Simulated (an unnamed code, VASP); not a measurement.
## Ta: VASP beside the unnamed code

The input INCAR:

```
  ALGO = Fast
  EDIFF = 1E-7
  ENCUT = 520
  GGA = PS
  ISIF = 2
  ISMEAR = 0
  LASPH = T
  LCHARG = T
  LELF = T
  LREAL = F
  LVHAR = T
  LWAVE = F
  NBANDS = 54
  NELM = 100
  PREC = Accurate
  SIGMA = 0.15
```

File KPOINTS:

```
k-points
0
Gamma
  10 10 10
```

File POSCAR:

```
Ta
1.0
   -3.3025600000     -3.3025600000      3.3025600000
   -3.3025600000      3.3025600000     -3.3025600000
    3.3025600000     -3.3025600000     -3.3025600000
Ta
8
Direct
    0.5000000000      0.4403795843      0.4403795843
    0.0000000000      0.5000000000      0.5000000000
    0.5000000000      0.0000000000      0.5000000000
    0.0000000000      0.0000000000      0.5000000000
    0.5000000000      0.5000000000      0.0000000000
    0.0000000000      0.5000000000      0.0000000000
    0.5000000000      0.0000000000      0.0000000000
    0.0000000000      0.0000000000      0.0000000000
```

Input for the unnamed code:

```yaml
crystal:
  lattice:
    - [-3.30256, -3.30256, 3.30256]
    - [-3.30256, 3.30256, -3.30256]
    - [3.30256, -3.30256, -3.30256]
  atoms:
    - { symbol: Ta, position: [0.5, 0.4403795843, 0.4403795843] }
    - { symbol: Ta, position: [0.0, 0.5, 0.5] }
    - { symbol: Ta, position: [0.5, 0.0, 0.5] }
    - { symbol: Ta, position: [0.0, 0.0, 0.5] }
    - { symbol: Ta, position: [0.5, 0.5, 0.0] }
    - { symbol: Ta, position: [0.0, 0.5, 0.0] }
    - { symbol: Ta, position: [0.5, 0.0, 0.0] }
    - { symbol: Ta, position: [0.0, 0.0, 0.0] }
basis:
  ecutwfc: 420
kpoints:
  mp_grid: { grid: [10, 10, 10] }
hamiltonian:
  xc: pbesol
scf:
  occupations: { method: gaussian, width: 0.15 }
output:
  forces: true
  stress: true
  eigenvalues: true
```

Alike in both runs: task single point; functional PBEsol; k mesh 10 × 10 × 10; occupations gaussian, width 0.15 eV; no spin polarisation.

|  | VASP | unnamed code |
| --- | --- | --- |
| version | VASP 6.6.1 | unnamed code |
| potentials or method | VASP PAW PBE potentials, release 64 (Ta_pv) | scalar-relativistic, plane waves, PAW |
| plane-wave cutoff (eV) | 520 | 420 |
| valence electrons in the cell | 88 | 104 |

|  | VASP | unnamed code | unnamed code less VASP |
| --- | --- | --- | --- |
| gap on the k mesh at the Fermi level (eV) | none | none | - |
| pressure (GPa) | -0.9 | -1.1 | -0.19 |
| traceless stress, the component that is largest in VASP (GPa) | -0.75 | -0.74 | +0.010 |
| rms of the force components (eV/Å) | 0.874 | 0.870 | -0.0035 |

VASP's potentials were made for PBE, not for PBEsol. Atom by atom the forces differ by 0.004 eV/Å (rms over components). A gap of «none» marks a metal or a gap that the smearing closes. The functional is the same, so the differences come from potentials, cutoffs and numerics. VASP's potentials hold 88 valence electrons a cell and the unnamed code's 104, so a difference there can come from the potentials and not from the codes.

Neither program's run includes spin-orbit coupling.

Cost of the runs:

|  | VASP | unnamed code |
| --- | --- | --- |
| wall time | not given | 22 s |
| run on | 1 core | 2 threads |
| processor | Intel Xeon 6975P-C (Granite Rapids) | Intel Xeon Platinum 8488C (Sapphire Rapids) |
| launch command | `mpirun -np 1 vasp_std > vasp.out` | `dft run input.yaml --threads 2 --pin off --max-ram 5120MiB --backend cpu --events-out ev --progress --plain --runs-dir out` |

Each time is that of a single run on a host shared with other jobs, which can slow it. A run may also have computed things that aren't shown. The unnamed code was a development build.
